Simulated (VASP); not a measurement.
Input of a VASP 6.6.1 run:

INCAR

```
SYSTEM = WSe2
ALGO = Normal
DIPOL = 0.5 0.5 0.672
EDIFF = 1E-6
ENCUT = 400
GGA = PS
GGA_COMPAT = .FALSE.
IDIPOL = 3
ISIF = 2
ISMEAR = 0
IVDW = 12
LASPH = .TRUE.
LCHARG = .FALSE.
LDIPOL = .TRUE.
LREAL = .FALSE.
LWAVE = .FALSE.
NBANDS = 20
NELM = 120
NELMDL = -8
PREC = Accurate
SIGMA = 0.04
```

File KPOINTS:

```
k-points
0
G
  12 12 1
  0 0 0
```

POSCAR

```
WSe2
1.0
    3.2404358122      0.0000000000      0.0000000000
   -1.6202179061      2.8062997327      0.0000000000
    0.0000000000      0.0000000000     27.6553847131
Se W
2 1
Direct
    0.6666666667      0.3333333333      0.6101135694
    0.6666666667      0.3333333333      0.7325368061
    0.0000000000      1.0000000000      0.6719043669
```

Potentials or basis: VASP PAW PBE potentials, release 64 (Se, W_sv).

Run with:

```console
$ cat potpaw_PBE.64/Se/POTCAR potpaw_PBE.64/W_sv/POTCAR > POTCAR
$ mpirun -np 1 vasp_std > vasp.out
```

Task: Predict the band gap on the k mesh.

Result: 1.60 eV (least direct gap 1.84 eV).

Task: Estimate the largest force.

Result: 0.477 eV/Å.

Task: Predict the dispersion energy per atom.

Result: -0.291 eV.

Forces on the atoms (eV/Å):
```
Se   0.000  0.000  0.389
Se   0.000  0.000  0.089
W    0.000  0.000 -0.477
```

Caveat: the PAW data sets were made with another functional, which shifts forces and pressure a little; spin-orbit coupling is left out, which moves the levels of the heavy elements.

Timing: the PBEsol+D3(BJ) single point behind this (3 atoms in its input) took 2 min (wall time) on one MPI rank of Intel Xeon (Emerald Rapids). The host was shared with other jobs.
